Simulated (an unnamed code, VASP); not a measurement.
# Al7Cu: VASP beside the unnamed code

```
Al Cu
1.0
     5.41361    0.00000    0.00000
     0.00000    5.41361    0.00000
     0.00000    0.00000    5.41361
Al Cu
7 1
Direct
  0.25262 0.25262 0.25262
  0.00000 0.50000 0.50000
  0.50000 0.50000 0.00000
  0.50000 0.00000 0.50000
  0.74738 0.25262 0.74738
  0.74738 0.74738 0.25262
  0.25262 0.74738 0.74738
  0.00000 0.00000 0.00000
```

Change from the starting cell: species swapped into the Si7Ge type (P-43m, No. 215).

Alike in both runs: task relaxation of cell and atoms; functional PBE; k mesh 4 × 4 × 4; occupations gaussian, width 0.1 eV; no spin polarisation.

|  | VASP | unnamed code |
| --- | --- | --- |
| version | VASP 6.6.1 | unnamed code |
| potentials or method | VASP PAW PBE potentials, release 64 (Al, Cu), cutoff 600 eV | scalar-relativistic, plane waves, PAW |
| valence electrons in the cell | 32 | 40 |

The unnamed code gave:

| Item | Value |
| --- | --- |
| gap on the k mesh at the Fermi level, each at its own relaxed structure (eV) | none |
| relaxed volume (Å³/atom) | 25.58 |
| relaxed cell length with the largest relative difference (Å) | 5.893 |

Estimate VASP's values.

gap on the k mesh at the Fermi level, each at its own relaxed structure (eV): none; relaxed volume (Å³/atom): 25.68; relaxed cell length with the largest relative difference (Å): 5.900.

A gap of «none» marks a metal or a gap that the smearing closes. VASP's potentials hold 32 valence electrons a cell and the unnamed code's 40, so a difference there can come from the potentials and not from the codes.

Noted on VASP's run: the volume moved by over 15 %.

Time and hardware:

|  | VASP | unnamed code |
| --- | --- | --- |
| wall time | not given | 23 s |
| run on | 1 core | 1 thread |
| processor | Intel Xeon 6975P-C (Granite Rapids) | Arm Neoverse V2 |
| launch command | `mpirun -np 1 vasp_std > vasp.out` | `dft run input.yaml --threads 1 --pin off --max-ram 2048MiB --backend cpu --events-out ev --progress --plain --runs-dir out` |

Each time is that of a single run on a shared host, so it is rough. The unnamed code's time covers its whole relaxation, of 5 steps. The unnamed code was a development build.
